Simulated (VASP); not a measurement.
Input of a VASP 6.6.1 run:

Contents of POSCAR:

```
Al
1.0
    2.9017380145      0.0000000000      0.0000000000
   -1.4508690073      2.5129788357      0.0000000000
    0.0000000000      0.0000000000      8.7612507600
Al
4
Direct
    0.0000000000      0.0000000000      0.0000000000
    0.3333333333      0.6666666667      0.2500000000
    0.0000000000      0.0000000000      0.5000000000
    0.6666666667      0.3333333333      0.7500000000
```

Contents of INCAR.step1:

```
SYSTEM = Al
PREC = Accurate
ENCUT = 520
ISMEAR = 0
SIGMA = 0.15
LREAL = .FALSE.
LASPH = .TRUE.
NELM = 100
NBANDS = 14
GGA = PE
ALGO = Normal
EDIFF = 1E-4
LWAVE = .TRUE.
LCHARG = .FALSE.
```

Contents of INCAR.step2:

```
SYSTEM = Al
PREC = Accurate
ENCUT = 520
EDIFF = 1E-7
ISMEAR = 0
SIGMA = 0.15
LREAL = .FALSE.
LASPH = .TRUE.
NELM = 100
ALGO = Normal
ISIF = 2
LWAVE = .FALSE.
LCHARG = .TRUE.
METAGGA = R2SCAN
LMIXTAU = .TRUE.
LELF = .TRUE.
LVHAR = .TRUE.
NBANDS = 14
ISTART = 1
```

KPOINTS

```
regular mesh
0
G
  24 24 6
  0 0 0
```

Potentials or basis: VASP PAW PBE potentials, release 64 (Al).

The run is started by

```console
$ cat potpaw_PBE.64/Al/POTCAR > POTCAR
$ cp INCAR.step1 INCAR
$ mpirun -np 1 vasp_std > vasp.out
$ cp INCAR.step2 INCAR
$ mpirun -np 1 vasp_std > vasp.out
```

(1) Estimate the band gap on the k mesh.

(2) Predict the pressure.

## Answers

(1) zero (bands 6 and 7 overlap by 7.41 eV).

(2) 0.4 GPa.

Caveat: the stress differs along the axes, from -2 to 6 GPa; the PAW data sets were made with another functional, which shifts forces and pressure a little.

Run time: the r2SCAN single point behind this (4 atoms in its input) took 15 min on one MPI rank of Intel Xeon 8259CL. The host was shared with other jobs.
